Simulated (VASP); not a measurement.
# BaTiO3 (Pm-3m) in VASP: single point with PBE

Aim: the single point of BaTiO3 with PBE.

Program: VASP 6.6.1. These are calculated values, not measurements. Logs are shortened: lines on timing, memory, paths and dates and some standing lists are left out, and cuts for length are marked.

## 1. The cell of the first run

The structure is cubic, space group Pm-3m (No. 221). Conventional cell: a = 4.135 Å, b = 4.135 Å, c = 4.135 Å, α = 90.00°, β = 90.00°, γ = 90.00°. Within 3.9 Å of Ba (site symmetry m-3m) lie 12 O at 2.92 Å and 8 Ti at 3.58 Å. Within 2.7 Å of Ti (site symmetry m-3m) lie 6 O at 2.07 Å. O (site symmetry 4/mmm) has 2 Ti at 2.07 Å within 2.7 Å.

## 2. Single point, PBE

Contents of INCAR:

```
  PREC = Accurate
  ENCUT = 1340
  EDIFF = 1E-6
  ISMEAR = 0
  SIGMA = 0.01
  LREAL = F
  LASPH = T
  NELM = 120
  ALGO = Normal
  ISIF = 2
  LWAVE = F
  LCHARG = F
  GGA = PE
  NBANDS = 28
  GGA_COMPAT = F
```

Contents of KPOINTS:

```
Automatic mesh
0
Gamma
  6 6 6
```

Contents of POSCAR:

```
BaTiO3
1.0
    4.1353141425      0.0000000000      0.0000000000
    0.0000000000      4.1353141425      0.0000000000
    0.0000000000      0.0000000000      4.1353141425
Ba Ti O
1 1 3
Direct
    0.5000000000      0.5000000000      0.5000000000
    0.0000000000      0.0000000000      0.0000000000
    0.5000000000      0.0000000000      0.0000000000
    0.0000000000      0.5000000000      0.0000000000
    0.0000000000      0.0000000000      0.5000000000
```

Potentials or basis: VASP PAW PBE potentials, release 64 (Ba_sv, Ti_sv, O_h).

The run is started by

```sh
$ cat potpaw_PBE.64/Ba_sv/POTCAR potpaw_PBE.64/Ti_sv/POTCAR potpaw_PBE.64/O_h/POTCAR > POTCAR
$ mpirun -np 1 vasp_std > vasp.out
```

OUTCAR:

```text
PREC = Accurate
   ENCUT = 1340
   EDIFF = 1E-6
   ISMEAR = 0
   LREAL = F
   LASPH = T
   NELM = 120
   ISIF = 2
   GGA = PE

 ion  position               nearest neighbor table
   1  0.500  0.500  0.500-   3 2.92   4 2.92   5 2.92   3 2.92   4 2.92   3 2.92   5 2.92   3 2.92
                             4 2.92   5 2.92   4 2.92   5 2.92   2 3.58   2 3.58   2 3.58   2 3.58
   2  0.000  0.000  0.000-   3 2.07   4 2.07   5 2.07   5 2.07   4 2.07   3 2.07   1 3.58   1 3.58
                             1 3.58   1 3.58   1 3.58   1 3.58   1 3.58   1 3.58
   3  0.500  0.000  0.000-   2 2.07   2 2.07   1 2.92   1 2.92   1 2.92   1 2.92
   4  0.000  0.500  0.000-   2 2.07   2 2.07   1 2.92   1 2.92   1 2.92   1 2.92
   5  0.000  0.000  0.500-   2 2.07   2 2.07   1 2.92   1 2.92   1 2.92   1 2.92

  LATTYP: Found a simple cubic cell.
 ALAT       =     4.1353141425

  Lattice vectors:

 A1 = (   4.1353141425,   0.0000000000,   0.0000000000)
 A2 = (   0.0000000000,   4.1353141425,   0.0000000000)
 A3 = (   0.0000000000,   0.0000000000,   4.1353141425)

Analysis of symmetry for initial positions (statically):
=====================================================================
 Subroutine PRICEL returns:
 Original cell was already a primitive cell.

 Routine SETGRP: Setting up the symmetry group for a
 simple cubic supercell.

 Subroutine GETGRP returns: Found 48 space group operations
 (whereof 48 operations were pure point group operations)
 out of a pool of 48 trial point group operations.

The static configuration has the point symmetry O_h .

Analysis of symmetry for dynamics (positions and initial velocities):
=====================================================================
 Subroutine PRICEL returns:
 Original cell was already a primitive cell.

 Routine SETGRP: Setting up the symmetry group for a
 simple cubic supercell.

 Subroutine GETGRP returns: Found 48 space group operations
 (whereof 48 operations were pure point group operations)
 out of a pool of 48 trial point group operations.

The dynamic configuration has the point symmetry O_h .

 Subroutine INISYM returns: Found 48 space group operations
 (whereof 48 operations are pure point group operations),
 and found     1 'primitive' translations

----------------------------------------------------------------------------------------

                                     Primitive cell
[... 92 lines left out ...]
   EDIFF  = 0.1E-05   stopping-criterion for ELM
   LREAL  =      F    real-space projection
   EDIFFG = 0.1E-04   stopping-criterion for IOM
   NSW    =      0    number of steps for IOM
   IBRION =     -1    ionic relax: 0-MD 1-quasi-New 2-CG
   NFREE  =      0    steps in history (QN), initial steepest desc. (CG)
   ISIF   =      2    stress and relaxation
   ISYM   =      2    0-nonsym 1-usesym 2-fastsym
   POTIM  = 0.5000    time-step for ionic-motion
   TEBEG  =    0.0;   TEEND  =   0.0 temperature during run
   PSTRESS=    0.0 pullay stress
   NELECT =      40.0000    total number of electrons
   NUPDOWN=      -1.0000    fix difference up-down
   EMIN   =  10.00;   EMAX   =-10.00  energy-range for DOS
   EFERMI =   0.00;   METHOD = LEGACY
   ISMEAR =     0;   SIGMA  =   0.01  broadening in eV -4-tet -1-fermi 0-gaus
   EFERMI_NEDOS =   21; number of points for ismear=-14 and -15
   IALGO  =     38    algorithm
   IMIX   =      4    mixing-type and parameters
     AMIX     =   0.40;   BMIX     =  1.00
     AMIX_MAG =   1.60;   BMIX_MAG =  1.00
  volume/ion in A,a.u.               =      14.14        95.44
  Fermi-wavevector in a.u.,A,eV,Ry     =   1.353899  2.558498 24.940064  1.833043
  Thomas-Fermi vector in A             =   2.481116
   LORBIT       =      0    0 simple, 1 ext, 2 COOP (PROOUT), +10 PAW based schemes
   GGA     = PE    functional components
   LHFCALC =     F    Hartree Fock is set to
   AEXX    =    0.0000 exact exchange contribution
   IVDW    =     0    specifies the selected vdW correction
   LEPSILON=     F    determine dielectric tensor
   LRPA    =     F    only Hartree local field effects (RPA)
 non-spin polarized calculation
 Gauss-broadening in eV      SIGMA  =   0.01
  energy-cutoff  :     1340.00
  volume of cell :       70.72
 maximum number of plane-waves:      7920
 NGX is ok and might be reduce to    50

 number of electron      40.0000003 magnetization

 Free energy of the ion-electron system (eV)
  ---------------------------------------------------
  ext. energy  EPLUGINS =         0.00000000
  ---------------------------------------------------
  free energy    TOTEN  =       -39.83973145 eV

  energy without entropy =      -39.83973145  energy(sigma->0) =      -39.83973145

 E-fermi :   3.5771     XC(G=0): -10.7549

 val. band max:        3.4328698833   @ k =   0.5000   0.5000   0.5000
 cond. band min:       4.9834467674   @ k =   0.0000   0.0000   0.0000
 fundamental gap:      1.5505768841
 Fermi energy:         3.5770517359

 k-point     1 :       0.0000    0.0000    0.0000
  band No.  band energies     occupation
      1     -53.5971      2.00000
      2     -29.7624      2.00000
      3     -29.7624      2.00000
      4     -29.7624      2.00000
      5     -21.6365      2.00000
      6     -13.2167      2.00000
[... 609 lines left out ...]
     27      10.1035      0.00000
     28      10.1035      0.00000

------------------------ aborting loop because EDIFF is reached ----------------------------------------

  FORCE on cell =-STRESS in cart. coord.  units (eV):
  Direction    XX          YY          ZZ          XY          YZ          ZX
  --------------------------------------------------------------------------------------
  -------------------------------------------------------------------------------------
  Total       -4.5923917     -4.5923917     -4.5923917     -0.0000000     -0.0000000      0.0000000
  in kB     -104.0456638   -104.0456638   -104.0456638     -0.0000000     -0.0000000      0.0000000
  external PRESSURE =    -104.0456638 kB  Pullay stress =       0.0000000 kB

 VOLUME and BASIS-vectors are now :
 -----------------------------------------------------------------------------
  energy-cutoff  :     1340.00
  volume of cell :       70.72
      direct lattice vectors                 reciprocal lattice vectors
     4.135314143  0.000000000  0.000000000     0.241819597  0.000000000  0.000000000
     0.000000000  4.135314143  0.000000000     0.000000000  0.241819597  0.000000000
     0.000000000  0.000000000  4.135314143     0.000000000  0.000000000  0.241819597

 POSITION                                       TOTAL-FORCE (eV/Angst)
 -----------------------------------------------------------------------------------
      2.06766      2.06766      2.06766         0.000000      0.000000      0.000000
      0.00000      0.00000      0.00000         0.000000      0.000000      0.000000
      2.06766      0.00000      0.00000         0.000000      0.000000      0.000000
      0.00000      2.06766      0.00000         0.000000      0.000000      0.000000
      0.00000      0.00000      2.06766         0.000000      0.000000      0.000000
 -----------------------------------------------------------------------------------
    total drift:                                0.000000      0.000000     -0.000000

  FREE ENERGIE OF THE ION-ELECTRON SYSTEM (eV)
  ---------------------------------------------------
  free  energy   TOTEN  =       -39.8397314465 eV

  energy  without entropy=      -39.8397314465  energy(sigma->0) =      -39.83973145
```

Run time: 3 min. Hardware: 1 thread of Intel Xeon Platinum 8488C (Sapphire Rapids), shared host; peak memory 0.46 GiB.

Results:

```yaml
Free_energy: -39.8397 eV
Pressure: -10.4 GPa
Band_gap_on_the_k_mesh: 1.55 eV (least direct gap 1.77 eV)
```

Caveat: the cell stands under tension; spin-orbit coupling is left out, which moves the levels of the heavy elements. A k mesh can miss the band edges.
